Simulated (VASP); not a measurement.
Wanted: the native input for a VASP 6.6.1 run.

* Task: single point
* Functional: PBE
* Potentials or basis: VASP PAW PBE potentials, release 64 (Rh_pv)
* Cutoff: 520 eV
* k mesh: 22 × 22 × 22
* Occupations: gaussian, width 0.15 eV
* Spin: no spin polarisation
* Dipole correction: no
* Further INCAR settings: ALGO = Fast; EDIFF = 1e-06; NBANDS = 14

The structure of Rh lies in POSCAR:

```
Rh
1.0
    0.0000000000      1.9015500000      1.9490887500
    1.9015500000      0.0000000000      1.9490887500
    1.9015500000      1.9015500000      0.0000000000
Rh
1
Direct
    0.0000000000      0.0000000000      0.0000000000
```

This cell differs from its parent crystal: strain +0.000 along x and y, +0.025 along z.

These files were run (other wordings do the same):

INCAR

```
  PREC = Accurate
  ENCUT = 520
  EDIFF = 1E-6
  ISMEAR = 0
  SIGMA = 0.15
  LREAL = False
  LASPH = True
  NELM = 60
  ALGO = Fast
  ISIF = 2
  LWAVE = False
  LCHARG = False
  GGA = PE
  NBANDS = 14
```

KPOINTS

```
regular mesh
0
Gamma
  22 22 22
```

Potentials or basis: VASP PAW PBE potentials, release 64 (Rh_pv).

Run with:

```sh
$ cat potpaw_PBE.64/Rh_pv/POTCAR > POTCAR
$ mpirun -np 1 vasp_std > vasp.out
```

It gave:

| Property | Result |
| --- | --- |
| Pressure | -0.7 GPa |
| Band gap on the k mesh | zero (an odd number of electrons rules out a gap without spin polarisation) |

Caveat: the cell differs from its parent crystal (strain +0.000 along x and y, +0.025 along z); the stress differs along the axes, from -5 to 1 GPa.

Run time: 50 s on 1 thread of Intel(R) Xeon(R) 6975P-C (Granite Rapids) (shared host), peak memory 0.25 GiB.
